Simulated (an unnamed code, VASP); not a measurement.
# BeAu3: VASP beside the unnamed code

```xyz
4
Lattice="4.0117 0.0000 0.0000 0.0000 4.0117 0.0000 0.0000 0.0000 4.0117" Properties=species:S:1:pos:R:3 pbc="T T T"
Au    2.0055    1.9788    0.0124
Au    2.0264    0.0148    2.0354
Au   -0.0307    2.0045    2.0378
Be    0.0121    0.0053    0.0195
```

Change from the starting cell: atoms moved at random, drawn with an rms of 0.05 Å.

Alike in both runs: task single point; functional PBE; k mesh 7 × 7 × 7; occupations fermi-dirac, width 0.05 eV; no spin polarisation.

```csv
,VASP,unnamed code
version,VASP 6.6.1,unnamed code
potentials or method,"VASP PAW PBE potentials, release 64 (Au, Be)",unnamed-code PAW
plane-wave cutoff (eV),520,420
valence electrons in the cell,35,59
```

```tsv
	VASP	unnamed code	unnamed code less VASP
gap on the k mesh at the Fermi level (eV)	none	none	-
pressure (GPa)	-1.4	-1.1	+0.26
traceless stress, the component that is largest in VASP (GPa)	0.07	0.07	+0.001
rms of the force components (eV/Å)	0.218	0.220	+0.0018
```

Atom by atom the forces differ by 0.002 eV/Å (rms over components). A gap of «none» marks a metal or a gap that the smearing closes. The functional is the same, so the differences come from potentials, cutoffs and numerics. VASP's potentials hold 35 valence electrons a cell and the unnamed code's 59, so a difference there can come from the potentials and not from the codes.

Spin-orbit coupling is off throughout.

Time and hardware:

|  | VASP | unnamed code |
| --- | --- | --- |
| wall time | not given | 14 s |
| run on | 1 core | 2 threads |
| processor | Intel Xeon 8259CL | Arm Neoverse V2 |
| launch command | `mpirun -np 1 vasp_std > vasp.out` | `dft run input.yaml --threads 2 --pin off --max-ram 5120MiB --backend cpu --events-out ev --progress --plain --runs-dir out` |

Each time is that of a single run on a host shared with other jobs, which can slow it. A run may also have computed things that aren't shown. The unnamed code was a development build.
